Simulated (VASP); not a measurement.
Set up this calculation in VASP 6.6.1, as the native input.

```
Task                   : single point
Functional             : PBE
Dispersion             : D3(BJ)
Potentials or basis    : VASP PAW PBE potentials, release 64 (C)
Cutoff                 : 520 eV
k mesh                 : 15 × 15 × 1
Occupations            : gaussian, width 0.1 eV
Spin                   : no spin polarisation
Dipole correction      : yes
Further INCAR settings : ALGO = Normal; EDIFF = 1e-06; NBANDS = 16
```

The structure of C lies in POSCAR:

```
C
1.0
    2.4657189577      0.0000000000      0.0000000000
   -1.2328594788      2.1353752560      0.0000000000
    0.0000000000      0.0000000000     17.5000000000
C
4
Direct
    0.3333333333      0.6666666667      0.2571428571
    0.6666666667      0.3333333333      0.2571428571
    0.3333333333      0.8333333333      0.4462857143
    0.0000000000      1.1666666667      0.4462857143
```

One way to write it, as run:

INCAR

```
PREC = Accurate ; ENCUT = 520
EDIFF = 1E-6 ; ISMEAR = 0
SIGMA = 0.1 ; LREAL = False
LASPH = True ; NELM = 60
ALGO = Normal ; ISIF = 2
LWAVE = False ; LCHARG = False
LDIPOL = True ; IDIPOL = 3
DIPOL = 0.5 0.5 0.352 ; GGA = PE
IVDW = 12 ; NBANDS = 16
```

KPOINTS

```
Automatic mesh
0
Gamma
  15 15 1
```

Potentials or basis: VASP PAW PBE potentials, release 64 (C).

The run is started by

```console
$ cat potpaw_PBE.64/C/POTCAR > POTCAR
$ mpirun -np 1 vasp_std > vasp.out
```

It gave:

```yaml
Largest_force: 0.027 eV/Å
Band_gap_on_the_k_mesh: 0.24 eV, direct
Dispersion_energy_per_atom: -0.121 eV
```

It used 490 s of CPU time on 1 thread of AMD EPYC 7R13 Processor (Zen 3), with other jobs on the host.
